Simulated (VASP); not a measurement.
Wanted: the native input for a VASP 6.6.1 run.

```
Task                   : single point
Functional             : PBE
Potentials or basis    : VASP PAW PBE potentials, release 64 (Fe, O)
Cutoff                 : 520 eV
k mesh                 : 1 × 1 × 19
Occupations            : gaussian, width 0.05 eV
Spin                   : collinear spin, ferromagnetic start
Starting moments       : [3.79, 0.5] μB
Dipole correction      : no
Further INCAR settings : ALGO = Normal; EDIFF = 1e-07; NBANDS = 18
```

The structure of FeO lies in POSCAR:

```
FeO
1.0
    9.9000000000      0.0000000000      0.0000000000
    0.0000000000      9.3000000000      0.0000000000
    0.0000000000      0.0000000000      3.5454836051
Fe O
1 1
Direct
    0.4999718559      0.5000000000      0.0000000000
    0.5000281441      0.5000000000      0.5000000000
```

These files were run (other wordings do the same):

INCAR

```
PREC     = Accurate       # precision mode
ENCUT    = 520            # plane-wave cutoff, eV
EDIFF    = 1E-7           # SCF threshold, eV
ISMEAR   = 0              # smearing method
SIGMA    = 0.05           # smearing width, eV
LREAL    = False          # projectors in reciprocal space
LASPH    = True           # aspherical terms in the spheres
NELM     = 150            # most SCF steps
ALGO     = Normal         # electronic algorithm
ISIF     = 2              # what is computed and relaxed
LWAVE    = False          # write WAVECAR
LCHARG   = False          # write CHGCAR
ISPIN    = 2              # spin polarisation
MAGMOM   = 3.79 0.5       # initial moments
LORBIT   = 11             # projections on sites
LMAXMIX  = 4              # l up to which the mixer works
GGA      = PE             # functional
NBANDS   = 18             # bands
```

KPOINTS

```
Automatic mesh
0
Gamma
  1 1 19
```

Potentials or basis: VASP PAW PBE potentials, release 64 (Fe, O).

Launch:

```console
$ cat potpaw_PBE.64/Fe/POTCAR potpaw_PBE.64/O/POTCAR > POTCAR
$ mpirun -np 1 vasp_std > vasp.out
```

It gave:

```json
{
  "Net moment": "4.00 μB per cell",
  "Site moments": "Fe +3.39; O +0.22 μB",
  "Valence electrons inside the program's atomic spheres": "Fe 6.96; O 5.02"
}
```

Caveat: only a ferromagnetic start was run, and an antiferromagnetic order may lie lower in energy.

It took 3.7 min on 1 thread of Intel(R) Xeon(R) Platinum 8559C (Emerald Rapids), with other jobs on the host, peak memory 0.54 GiB.
